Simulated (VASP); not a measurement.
# Tl (P6_3/mmc) in VASP: notebook

The runs below take Tl through single point, with PBEsol.

All numbers are computed with VASP 6.6.1; they aren't measurements. Logs are shortened: lines on timing, memory, paths and dates and some standing lists are left out, and cuts for length are marked.

## (1) The cell of the first run

It takes space group P6_3/mmc (No. 194, hexagonal). The conventional cell has a = 3.456 Å, b = 3.456 Å, c = 5.815 Å, α = 90.00°, β = 90.00°, γ = 120.00°. Within 4.5 Å of Tl (site symmetry -6m2) lie 12 Tl at 3.46 to 3.53 Å.

## (2) Single point, PBEsol (strain +0.0525 x Voigt [0, 0, 1, 0, 0, 0])

Input file INCAR:

```
SYSTEM = Tl
  PREC = Accurate
  ENCUT = 520
  EDIFF = 1E-7
  ISMEAR = 0
  SIGMA = 0.15
  LREAL = .False.
  LASPH = .True.
  NELM = 100
  ALGO = Fast
  ISIF = 2
  LWAVE = .False.
  LCHARG = .False.
  GGA = PS
  NBANDS = 20
```

Input file KPOINTS:

```
regular mesh
0
Gamma
  18 18 10
  0 0 0
```

Input file POSCAR:

```
Tl
1.0
    3.4559983565      0.0000000000      0.0000000000
   -1.7279991783      2.9929823722      0.0000000000
    0.0000000000      0.0000000000      5.8150625000
Tl
2
Direct
    0.3333333333      0.6666666667      0.2500000000
    0.6666666667      0.3333333333      0.7500000000
```

Potentials or basis: VASP PAW PBE potentials, release 64 (Tl_d).

On the command line:

```sh
> cat potpaw_PBE.64/Tl_d/POTCAR > POTCAR
> mpirun -np 1 vasp_std > vasp.out
```

OUTCAR:

```text
SYSTEM = Tl
   PREC = Accurate
   ENCUT = 520
   EDIFF = 1E-7
   ISMEAR = 0
   LREAL = .False.
   LASPH = .True.
   NELM = 100
   ISIF = 2
   GGA = PS

 ion  position               nearest neighbor table
   1  0.333  0.667  0.250-   2 3.53   2 3.53   2 3.53   2 3.53   2 3.53   2 3.53
   2  0.667  0.333  0.750-   1 3.53   1 3.53   1 3.53   1 3.53   1 3.53   1 3.53

  LATTYP: Found a hexagonal cell.
 ALAT       =     3.4559983565
 C/A-ratio  =     1.6825999032

  Lattice vectors:

 A1 = (   3.4559983565,   0.0000000000,   0.0000000000)
 A2 = (  -1.7279991783,   2.9929823722,   0.0000000000)
 A3 = (   0.0000000000,   0.0000000000,   5.8150625000)

Analysis of symmetry for initial positions (statically):
=====================================================================
 Subroutine PRICEL returns:
 Original cell was already a primitive cell.

 Routine SETGRP: Setting up the symmetry group for a
 hexagonal supercell.

 Subroutine GETGRP returns: Found 24 space group operations
 (whereof 12 operations were pure point group operations)
 out of a pool of 24 trial point group operations.

The static configuration has the point symmetry D_3d.
 The point group associated with its full space group is D_6h.

Analysis of symmetry for dynamics (positions and initial velocities):
=====================================================================
 Subroutine PRICEL returns:
 Original cell was already a primitive cell.

 Routine SETGRP: Setting up the symmetry group for a
 hexagonal supercell.

 Subroutine GETGRP returns: Found 24 space group operations
 (whereof 12 operations were pure point group operations)
 out of a pool of 24 trial point group operations.

The dynamic configuration has the point symmetry D_3d.
 The point group associated with its full space group is D_6h.

 Subroutine INISYM returns: Found 24 space group operations
 (whereof 12 operations are pure point group operations),
 and found     1 'primitive' translations

----------------------------------------------------------------------------------------

                                     Primitive cell

  volume of cell :      60.1495

  direct lattice vectors                    reciprocal lattice vectors
     3.455998356  0.000000000  0.000000000     0.289351989  0.167057449  0.000000000
    -1.727999178  2.992982372  0.000000000     0.000000000  0.334114898  0.000000000
     0.000000000  0.000000000  5.815062500     0.000000000  0.000000000  0.171967197

  length of vectors
     3.455998356  3.455998357  5.815062500     0.334114898  0.334114898  0.171967197

  position of ions in fractional coordinates (direct lattice)
     0.333333333  0.666666667  0.250000000
     0.666666667  0.333333333  0.750000000

  ion indices of the primitive-cell ions
   primitive index   ion index
                 1           1
                 2           2

----------------------------------------------------------------------------------------

 KPOINTS: regular mesh

Automatic generation of k-mesh.
 Grid dimensions read from file:
 generate k-points for:   18   18   10

 Generating k-lattice:

  Cartesian coordinates                     Fractional coordinates (reciprocal lattice)
     0.016075111  0.009280969  0.000000000     0.055555556  0.000000000  0.000000000
     0.000000000  0.018561939  0.000000000     0.000000000  0.055555556  0.000000000
     0.000000000  0.000000000  0.017196720     0.000000000  0.000000000  0.100000000

  Length of vectors
     0.018561939  0.018561939  0.017196720

  Shift w.r.t. Gamma in fractional coordinates (k-lattice)
     0.000000000  0.000000000  0.000000000

 Subroutine IBZKPT returns following result:
 ===========================================

 Found    222 irreducible k-points:

 Following reciprocal coordinates:
            Coordinates               Weight
  0.000000  0.000000  0.000000      1.000000
  0.055556  0.000000  0.000000      6.000000
  0.111111  0.000000  0.000000      6.000000
  0.166667  0.000000  0.000000      6.000000
  0.222222  0.000000  0.000000      6.000000
  0.277778  0.000000  0.000000      6.000000
[... 16 lines left out ...]
  0.333333  0.111111  0.000000     12.000000
  0.388889  0.111111  0.000000     12.000000
 [... further k-points ...]
   k-points           NKPTS =    222   k-points in BZ     NKDIM =    222   number of bands    NBANDS=     20
   number of dos      NEDOS =    301   number of ions     NIONS =      2
   total plane-waves  NPLWV =  37632
   dimension x,y,z NGX =    28 NGY =   28 NGZ =   48
   dimension x,y,z NGXF=    56 NGYF=   56 NGZF=   96
   ions per type =               2
   NGX,Y,Z   is equivalent  to a cutoff of  13.47, 13.47, 13.72 a.u.
   NGXF,Y,Z  is equivalent  to a cutoff of  26.94, 26.94, 27.45 a.u.
 SYSTEM =  Tl
   PREC   = accura    normal or accurate (medium, high low for compatibility)
   ISTART =      0    job   : 0-new  1-cont  2-samecut
   ICHARG =      2    charge: 1-file 2-atom 10-const
   ISPIN  =      1    spin polarized calculation?
   LNONCOLLINEAR =      F non collinear calculations
   LSORBIT =      F    spin-orbit coupling
   LASPH  =      T    aspherical Exc in radial PAW
   ENCUT  =  520.0 eV  38.22 Ry    6.18 a.u.   6.43  6.43 10.81*2*pi/ulx,y,z
   NELM   =    100;   NELMIN=  2; NELMDL= -5     # of ELM steps
   EDIFF  = 0.1E-06   stopping-criterion for ELM
   LREAL  =      F    real-space projection
   EDIFFG = 0.1E-05   stopping-criterion for IOM
   NSW    =      0    number of steps for IOM
   IBRION =     -1    ionic relax: 0-MD 1-quasi-New 2-CG
   NFREE  =      0    steps in history (QN), initial steepest desc. (CG)
   ISIF   =      2    stress and relaxation
   ISYM   =      2    0-nonsym 1-usesym 2-fastsym
   POTIM  = 0.5000    time-step for ionic-motion
   TEBEG  =    0.0;   TEEND  =   0.0 temperature during run
   PSTRESS=    0.0 pullay stress
   NELECT =      26.0000    total number of electrons
   NUPDOWN=      -1.0000    fix difference up-down
   EMIN   =  10.00;   EMAX   =-10.00  energy-range for DOS
   EFERMI =   0.00;   METHOD = LEGACY
   ISMEAR =     0;   SIGMA  =   0.15  broadening in eV -4-tet -1-fermi 0-gaus
   EFERMI_NEDOS =   21; number of points for ismear=-14 and -15
   IALGO  =     68    algorithm
   IMIX   =      4    mixing-type and parameters
     AMIX     =   0.40;   BMIX     =  1.00
     AMIX_MAG =   1.60;   BMIX_MAG =  1.00
  volume/ion in A,a.u.               =      30.07       202.95
  Fermi-wavevector in a.u.,A,eV,Ry     =   1.237814  2.339129 20.846609  1.532183
  Thomas-Fermi vector in A             =   2.372365
   LORBIT       =      0    0 simple, 1 ext, 2 COOP (PROOUT), +10 PAW based schemes
   GGA     = PS    functional components
   LHFCALC =     F    Hartree Fock is set to
   AEXX    =    0.0000 exact exchange contribution
   IVDW    =     0    specifies the selected vdW correction
   LEPSILON=     F    determine dielectric tensor
   LRPA    =     F    only Hartree local field effects (RPA)
 non-spin polarized calculation
 RMM-DIIS sequential band-by-band and
 Gauss-broadening in eV      SIGMA  =   0.15
  energy-cutoff  :      520.00
  volume of cell :       60.15
 maximum number of plane-waves:      1649
 NGX is ok and might be reduce to    28

 number of electron      26.0000001 magnetization

 Free energy of the ion-electron system (eV)
  ---------------------------------------------------
  ext. energy  EPLUGINS =         0.00000000
  ---------------------------------------------------
  free energy    TOTEN  =        -5.23977238 eV

  energy without entropy =       -5.22854769  energy(sigma->0) =       -5.23416003

 E-fermi :   5.8733     XC(G=0): -10.1170

 val. band max:        5.8652622784   @ k =   0.3333   0.0000   0.0000
 cond. band min:       5.8975693762   @ k =   0.2222   0.1667   0.2000
 fundamental gap:      0.0323070979
 Fermi energy:         5.8732744620

 k-point     1 :       0.0000    0.0000    0.0000
  band No.  band energies     occupation
      1      -5.7887      2.00000
      2      -5.6412      2.00000
      3      -5.5807      2.00000
      4      -5.5807      2.00000
      5      -5.5422      2.00000
      6      -5.5422      2.00000
[... 12 lines left out ...]
     19      16.3461      0.00000
     20      16.8633      0.00000

 k-point     2 :       0.0556    0.0000    0.0000
  band No.  band energies     occupation
      1      -5.7771      2.00000
      2      -5.6409      2.00000
      3      -5.5769      2.00000
      4      -5.5674      2.00000
      5      -5.5439      2.00000
      6      -5.5297      2.00000
[... 12 lines left out ...]
     19      16.7860      0.00000
     20      17.2097      0.00000

 k-point     3 :       0.1111    0.0000    0.0000
  band No.  band energies     occupation
      1      -5.7517      2.00000
      2      -5.6419      2.00000
      3      -5.5674      2.00000
      4      -5.5397      2.00000
      5      -5.5290      2.00000
      6      -5.4932      2.00000
[... 12 lines left out ...]
     19      16.4086      0.00000
     20      17.6900      0.00000

 k-point     4 :       0.1667    0.0000    0.0000
  band No.  band energies     occupation
      1      -5.7459      2.00000
      2      -5.6232      2.00000
      3      -5.5798      2.00000
      4      -5.4983      2.00000
      5      -5.4859      2.00000
      6      -5.4695      2.00000
[... 12 lines left out ...]
     19      15.9601      0.00000
     20      16.9982      0.00000

 k-point     5 :       0.2222    0.0000    0.0000
  band No.  band energies     occupation
      1      -5.7732      2.00000
      2      -5.6150      2.00000
      3      -5.5648      2.00000
      4      -5.5380      2.00000
      5      -5.4813      2.00000
      6      -5.4353      2.00000
[... 12 lines left out ...]
     19      15.4712      0.00000
     20      16.7869      0.00000

 k-point     6 :       0.2778    0.0000    0.0000
  band No.  band energies     occupation
      1      -5.8124      2.00000
      2      -5.6456      2.00000
      3      -5.5975      2.00000
      4      -5.5120      2.00000
      5      -5.5061      2.00000
      6      -5.3626      2.00000
[... 12 lines left out ...]
     19      14.9273      0.00000
     20      16.5035      0.00000

 k-point     7 :       0.3333    0.0000    0.0000
  band No.  band energies     occupation
      1      -5.8513      2.00000
      2      -5.6777      2.00000
      3      -5.6556      2.00000
      4      -5.5284      2.00000
      5      -5.4651      2.00000
      6      -5.3956      2.00000
[... 12 lines left out ...]
     19      14.4704      0.00000
     20      16.1589      0.00000
[... 277 lines left out ...]
 k-point    20 :       0.1667    0.1111    0.0000
  band No.  band energies     occupation
      1      -5.7202      2.00000
      2      -5.6508      2.00000
      3      -5.5442      2.00000
      4      -5.5413      2.00000
      5      -5.5106      2.00000
      6      -5.4718      2.00000
[... 12 lines left out ...]
     19      15.9254      0.00000
     20      16.5551      0.00000

 k-point    21 :       0.2222    0.1111    0.0000
  band No.  band energies     occupation
      1      -5.7583      2.00000
      2      -5.6324      2.00000
      3      -5.6040      2.00000
      4      -5.5303      2.00000
      5      -5.5236      2.00000
      6      -5.4073      2.00000
[... 12 lines left out ...]
     19      15.3628      0.00000
     20      16.3132      0.00000

 k-point    22 :       0.2778    0.1111    0.0000
  band No.  band energies     occupation
      1      -5.7954      2.00000
      2      -5.6611      2.00000
      3      -5.6405      2.00000
      4      -5.5451      2.00000
      5      -5.4818      2.00000
      6      -5.3916      2.00000
[... 12 lines left out ...]
     19      14.9688      0.00000
     20      16.0833      0.00000

 k-point    23 :       0.3333    0.1111    0.0000
  band No.  band energies     occupation
      1      -5.8257      2.00000
      2      -5.7075      2.00000
      3      -5.6565      2.00000
      4      -5.5542      2.00000
      5      -5.4397      2.00000
      6      -5.4212      2.00000
[... 12 lines left out ...]
     19      14.6993      0.00000
     20      15.9095      0.00000

 k-point    24 :       0.3889    0.1111    0.0000
  band No.  band energies     occupation
      1      -5.8453      2.00000
      2      -5.7375      2.00000
      3      -5.6692      2.00000
      4      -5.5583      2.00000
      5      -5.4417      2.00000
      6      -5.4109      2.00000
[... 12 lines left out ...]
     19      14.5401      0.00000
     20      15.8031      0.00000

 [... further k-points ...]
[... 5 lines left out ...]
  --------------------------------------------------------------------------------------
  -------------------------------------------------------------------------------------
  Total       -0.4697153     -0.4697153     -0.9809732      0.0000000     -0.0000000      0.0000000
  in kB      -12.5116110    -12.5116110    -26.1297728      0.0000000     -0.0000000      0.0000000
  external PRESSURE =     -17.0509983 kB  Pullay stress =       0.0000000 kB

 VOLUME and BASIS-vectors are now :
 -----------------------------------------------------------------------------
  energy-cutoff  :      520.00
  volume of cell :       60.15
      direct lattice vectors                 reciprocal lattice vectors
     3.455998356  0.000000000  0.000000000     0.289351989  0.167057449  0.000000000
    -1.727999178  2.992982372  0.000000000     0.000000000  0.334114898  0.000000000
     0.000000000  0.000000000  5.815062500     0.000000000  0.000000000  0.171967197

 POSITION                                       TOTAL-FORCE (eV/Angst)
 -----------------------------------------------------------------------------------
     -0.00000      1.99532      1.45377        -0.000000      0.000000      0.000000
      1.72800      0.99766      4.36130         0.000000     -0.000000      0.000000
 -----------------------------------------------------------------------------------
    total drift:                               -0.000000      0.000000      0.000000

  FREE ENERGIE OF THE ION-ELECTRON SYSTEM (eV)
  ---------------------------------------------------
  free  energy   TOTEN  =        -5.2397723758 eV

  energy  without entropy=       -5.2285476916  energy(sigma->0) =       -5.23416003
```

Run time: 5.4 min. Hardware: 1 thread of Intel Xeon 8481C, shared host; peak memory 0.34 GiB.

What came out:

| Quantity | Value |
| --- | --- |
| Free energy | -5.2398 eV |
| Pressure | -1.7 GPa |
| Band gap on the k mesh | zero (bands 13 and 14 overlap by 4.98 eV) |

Stress tensor (GPa, compression positive):
```
-1.25  0.00  0.00
 0.00 -1.25  0.00
 0.00  0.00 -2.61
```

Levels at points of the mesh, in eV from the Fermi level:
```tsv
k point	band 10	band 11	band 12	band 13	band 14	band 15	band 16	band 17
(0.00, 0.00, 0.00)	-11.05	-9.74	-5.61	-2.82	8.24	8.24	9.29	10.07
(0.50, 0.00, 0.00)	-10.97	-5.55	-4.52	-1.02	0.14	1.30	3.57	4.18
(0.00, 0.00, 0.50)	-11.14	-8.47	-8.47	2.48	2.48	9.09	9.09	9.09
(0.50, 0.00, 0.50)	-10.98	-4.66	-4.66	-2.14	-2.14	5.49	5.49	5.62
```

Caveat: the cell differs from its parent crystal (strain +0.0525 x Voigt [0, 0, 1, 0, 0, 0]); the PAW data sets were made with another functional, which shifts forces and pressure a little; spin-orbit coupling is left out, which moves the levels of the heavy elements.

## (3) Single point, PBEsol (strain +0.0600 x Voigt [0, 0, 1, 0, 0, 0])

Input file INCAR:

```
SYSTEM = Tl
ALGO = Fast ; EDIFF = 1E-6
ENCUT = 520 ; GGA = PS
ISIF = 2 ; ISMEAR = 0
LASPH = .True. ; LCHARG = .False.
LREAL = .False. ; LWAVE = .False.
NBANDS = 20 ; NELM = 60
PREC = Accurate ; SIGMA = 0.15
```

Input file KPOINTS:

```
k-points
0
Gamma
  18 18 10
  0 0 0
```

Edit POSCAR of step 2 so:

```diff
@@ -4,3 +4,3 @@
    -1.7279991783      2.9929823722      0.0000000000
-    0.0000000000      0.0000000000      5.8150625000
+    0.0000000000      0.0000000000      5.8565000000
 Tl
```

Potentials or basis: VASP PAW PBE potentials, release 64 (Tl_d).

On the command line:

```sh
> cat potpaw_PBE.64/Tl_d/POTCAR > POTCAR
> mpirun -np 1 vasp_std > vasp.out
```

It took 4.8 min on 1 thread of Intel Xeon 8481C, shared host; peak memory 0.35 GiB.

It converged, with:

| Item | Value |
| --- | --- |
| Free energy | -5.2327 eV |
| Pressure | -1.9 GPa |
| Band gap on the k mesh | zero (bands 13 and 14 overlap by 4.87 eV) |

Stress tensor (GPa, compression positive):
```
-1.42  0.00  0.00
 0.00 -1.42  0.00
 0.00  0.00 -2.84
```

Levels at points of the mesh, in eV from the Fermi level:
| k point | band 11 | band 12 | band 13 | band 14 | band 15 | band 16 |
| --- | --- | --- | --- | --- | --- | --- |
| (0.00, 0.00, 0.00) | -9.69 | -5.67 | -2.81 | 8.28 | 8.28 | 9.08 |
| (0.50, 0.00, 0.00) | -5.51 | -4.49 | -1.05 | 0.10 | 1.31 | 3.55 |
| (0.00, 0.00, 0.50) | -8.44 | -8.44 | 2.38 | 2.38 | 9.11 | 9.11 |
| (0.50, 0.00, 0.50) | -4.65 | -4.65 | -2.12 | -2.12 | 5.41 | 5.41 |

Caveat: the cell differs from its parent crystal (strain +0.0600 x Voigt [0, 0, 1, 0, 0, 0]); the PAW data sets were made with another functional, which shifts forces and pressure a little; spin-orbit coupling is left out, which moves the levels of the heavy elements.

The gap in the log of VASP goes by the Fermi energy; the results here count the filled bands.